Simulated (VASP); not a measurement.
# I (Fd-3m) in VASP: single point with PBE

Aim: the single point of I with PBE.

Everything below comes from runs of VASP 6.6.1. Logs are shortened: lines on timing, memory, paths and dates and some standing lists are left out, and cuts for length are marked.

## Step 1: The cell of the first run

The structure is cubic, space group Fd-3m (No. 227). The conventional cell has a = 7.865 Å, b = 7.865 Å, c = 7.865 Å, α = 90.00°, β = 90.00°, γ = 90.00°. Within 4.5 Å of I (site symmetry -43m) lie 4 I at 3.41 Å.

## Step 2: Single point, PBE

INCAR

```
SYSTEM = I
ALGO = Normal
EDIFF = 1E-6
ENCUT = 500
GGA = PE
GGA_COMPAT = .False.
ISIF = 2
ISMEAR = -1
LASPH = .True.
LCHARG = .False.
LREAL = .False.
LWAVE = .False.
NBANDS = 14
NELM = 120
PREC = Accurate
SIGMA = 0.1
```

KPOINTS

```
k-points
0
Gamma
  10 10 10
  0 0 0
```

POSCAR

```
I
1.0
    0.0000000000      3.9325381355      3.9325381355
    3.9325381355      0.0000000000      3.9325381355
    3.9325381355      3.9325381355      0.0000000000
I
2
Direct
   -0.1250000000     -0.1250000000     -0.1250000000
    0.1250000000      0.1250000000      0.1250000000
```

Potentials or basis: VASP PAW PBE potentials, release 64 (I).

Command:

```sh
cat potpaw_PBE.64/I/POTCAR > POTCAR
mpirun -np 1 vasp_std > vasp.out
```

OUTCAR:

```text
SYSTEM = I
   EDIFF = 1E-6
   ENCUT = 500
   GGA = PE
   ISIF = 2
   ISMEAR = -1
   LASPH = .True.
   LREAL = .False.
   NELM = 120
   PREC = Accurate

 ion  position               nearest neighbor table
   1  0.875  0.875  0.875-   2 3.41   2 3.41   2 3.41   2 3.41
   2  0.125  0.125  0.125-   1 3.41   1 3.41   1 3.41   1 3.41

  LATTYP: Found a face centered cubic cell.
 ALAT       =     7.8650762710

  Lattice vectors:

 A1 = (   0.0000000000,   3.9325381355,   3.9325381355)
 A2 = (   3.9325381355,   0.0000000000,   3.9325381355)
 A3 = (   3.9325381355,   3.9325381355,   0.0000000000)

Analysis of symmetry for initial positions (statically):
=====================================================================
 Subroutine PRICEL returns:
 Original cell was already a primitive cell.

 Routine SETGRP: Setting up the symmetry group for a
 face centered cubic supercell.

 Subroutine GETGRP returns: Found 48 space group operations
 (whereof 12 operations were pure point group operations)
 out of a pool of 48 trial point group operations.

The static configuration has the point symmetry D_3d.
 The point group associated with its full space group is O_h .

Analysis of symmetry for dynamics (positions and initial velocities):
=====================================================================
 Subroutine PRICEL returns:
 Original cell was already a primitive cell.

 Routine SETGRP: Setting up the symmetry group for a
 face centered cubic supercell.

 Subroutine GETGRP returns: Found 48 space group operations
 (whereof 12 operations were pure point group operations)
 out of a pool of 48 trial point group operations.

The dynamic configuration has the point symmetry D_3d.
 The point group associated with its full space group is O_h .

 Subroutine INISYM returns: Found 48 space group operations
 (whereof 12 operations are pure point group operations),
 and found     1 'primitive' translations

----------------------------------------------------------------------------------------

                                     Primitive cell

  volume of cell :     121.6323

  direct lattice vectors                    reciprocal lattice vectors
     0.000000000  3.932538136  3.932538136    -0.127144349  0.127144349  0.127144349
     3.932538136  0.000000000  3.932538136     0.127144349 -0.127144349  0.127144349
     3.932538136  3.932538136  0.000000000     0.127144349  0.127144349 -0.127144349

  length of vectors
     5.561448766  5.561448766  5.561448766     0.220220472  0.220220472  0.220220472

  position of ions in fractional coordinates (direct lattice)
     0.875000000  0.875000000  0.875000000
     0.125000000  0.125000000  0.125000000
[... 84 lines left out ...]
   ISYM   =      2    0-nonsym 1-usesym 2-fastsym
   POTIM  = 0.5000    time-step for ionic-motion
   TEBEG  =    0.0;   TEEND  =   0.0 temperature during run
   PSTRESS=    0.0 pullay stress
   NELECT =      14.0000    total number of electrons
   NUPDOWN=      -1.0000    fix difference up-down
   EMIN   =  10.00;   EMAX   =-10.00  energy-range for DOS
   EFERMI =   0.00;   METHOD = LEGACY
   ISMEAR =    -1;   SIGMA  =   0.10  broadening in eV -4-tet -1-fermi 0-gaus
   EFERMI_NEDOS =   21; number of points for ismear=-14 and -15
   IALGO  =     38    algorithm
   IMIX   =      4    mixing-type and parameters
     AMIX     =   0.40;   BMIX     =  1.00
     AMIX_MAG =   1.60;   BMIX_MAG =  1.00
  volume/ion in A,a.u.               =      60.82       410.41
  Fermi-wavevector in a.u.,A,eV,Ry     =   0.796345  1.504874  8.628343  0.634165
  Thomas-Fermi vector in A             =   1.902850
   LORBIT       =      0    0 simple, 1 ext, 2 COOP (PROOUT), +10 PAW based schemes
   GGA     = PE    functional components
   LHFCALC =     F    Hartree Fock is set to
   AEXX    =    0.0000 exact exchange contribution
   IVDW    =     0    specifies the selected vdW correction
   LEPSILON=     F    determine dielectric tensor
   LRPA    =     F    only Hartree local field effects (RPA)
 non-spin polarized calculation
  energy-cutoff  :      500.00
  volume of cell :      121.63
 maximum number of plane-waves:      3119
 NGX is ok and might be reduce to    42

 number of electron      13.9999999 magnetization

 Free energy of the ion-electron system (eV)
  ---------------------------------------------------
  ext. energy  EPLUGINS =         0.00000000
  ---------------------------------------------------
  free energy    TOTEN  =        -2.02371736 eV

  energy without entropy =       -1.86706008  energy(sigma->0) =       -1.94538872

 E-fermi :   0.2472     XC(G=0):  -6.3888

 val. band max:        0.2451468048   @ k =  -0.4000   0.1000   0.0000
 cond. band min:       0.2612740770   @ k =   0.5000   0.1000   0.0000
 fundamental gap:      0.0161272723
 Fermi energy:         0.2472107718

 k-point     1 :       0.0000    0.0000    0.0000
  band No.  band energies     occupation
      1     -12.5739      2.00000
      2     -10.7720      2.00000
      3      -2.2509      2.00000
      4      -2.2509      2.00000
      5      -2.2509      2.00000
      6      -0.5600      1.99938
      7      -0.5600      1.99938
      8      -0.5600      1.99938
      9       4.7116      0.00000
     10       7.2172      0.00000
     11       7.2172      0.00000
     12       8.5195      0.00000
     13       8.5195      0.00000
     14       8.5195      0.00000
[... 377 lines left out ...]
      1     -12.1398      2.00000
      2     -11.3557      2.00000
      3      -2.8585      2.00000
      4      -2.8117      2.00000
      5      -1.7202      2.00000
      6      -1.0383      1.99999
      7       0.3562      0.50315
      8       0.3859      0.39996
      9       5.8022      0.00000
     10       6.3987      0.00000
     11       8.1289      0.00000
     12       8.4183      0.00000
     13       8.7930      0.00000
     14       9.1078      0.00000

 [... further k-points ...]
[... 5 lines left out ...]
  --------------------------------------------------------------------------------------
  -------------------------------------------------------------------------------------
  Total        0.0352648      0.0352648      0.0352648     -0.0000000      0.0000000     -0.0000000
  in kB        0.4645180      0.4645180      0.4645180     -0.0000000      0.0000000     -0.0000000
  external PRESSURE =       0.4645180 kB  Pullay stress =       0.0000000 kB

 VOLUME and BASIS-vectors are now :
 -----------------------------------------------------------------------------
  energy-cutoff  :      500.00
  volume of cell :      121.63
      direct lattice vectors                 reciprocal lattice vectors
     0.000000000  3.932538136  3.932538136    -0.127144349  0.127144349  0.127144349
     3.932538136  0.000000000  3.932538136     0.127144349 -0.127144349  0.127144349
     3.932538136  3.932538136  0.000000000     0.127144349  0.127144349 -0.127144349

 POSITION                                       TOTAL-FORCE (eV/Angst)
 -----------------------------------------------------------------------------------
      6.88194      6.88194      6.88194        -0.000000     -0.000000     -0.000000
      0.98313      0.98313      0.98313         0.000000      0.000000      0.000000
 -----------------------------------------------------------------------------------
    total drift:                               -0.000000      0.000000      0.000000

  FREE ENERGIE OF THE ION-ELECTRON SYSTEM (eV)
  ---------------------------------------------------
  free  energy   TOTEN  =        -2.0237173646 eV

  energy  without entropy=       -1.8670600797  energy(sigma->0) =       -1.94538872
```

OSZICAR:

```text
N       E                     dE             d eps       ncg     rms          rms(c)
DAV:   1     0.719044917218E+02    0.71904E+02   -0.46876E+03  1316   0.733E+02
DAV:   2     0.381464233050E+01   -0.68090E+02   -0.64410E+02  1912   0.120E+02
DAV:   3    -0.189038664416E+01   -0.57050E+01   -0.55769E+01  1652   0.389E+01
DAV:   4    -0.201967468561E+01   -0.12929E+00   -0.12924E+00  1846   0.720E+00
DAV:   5    -0.202162736706E+01   -0.19527E-02   -0.19526E-02  1720   0.914E-01    0.484E+00
DAV:   6    -0.202269822501E+01   -0.10709E-02   -0.19010E-03  1820   0.261E-01    0.298E+00
DAV:   7    -0.202370944156E+01   -0.10112E-02   -0.18392E-03  1688   0.274E-01    0.961E-02
DAV:   8    -0.202370845512E+01    0.98645E-06   -0.40749E-05  1592   0.365E-02    0.536E-02
DAV:   9    -0.202371763201E+01   -0.91769E-05   -0.20481E-05  1634   0.260E-02    0.961E-03
DAV:  10    -0.202371736463E+01    0.26738E-06   -0.62152E-07  1360   0.486E-03
   1 F= -.20237174E+01 E0= -.19453887E+01  d E =-.156657E+00
```

stdout:

```text
POSCAR found type information on POSCAR I
 POSCAR found :  1 types and       2 ions
 scaLAPACK will be used
 LDA part: xc-table for (Slater+PW92), standard interpolation
 POSCAR, INCAR and KPOINTS ok, starting setup
 FFT: planning ... GRIDC
 FFT: planning ... GRID_SOFT
 FFT: planning ... GRID
 WAVECAR not read
 entering main loop
```

Wall time 51 s (1 thread of Intel Xeon 8481C, shared host); peak memory 0.28 GiB.

What came out:

| Quantity | Value |
| --- | --- |
| Free energy | -2.0237 eV |
| Pressure | 0.0 GPa |
| Band gap on the k mesh | zero (bands 7 and 8 overlap by 1.16 eV) |

Caveat: spin-orbit coupling is left out, which moves the levels of the heavy elements.
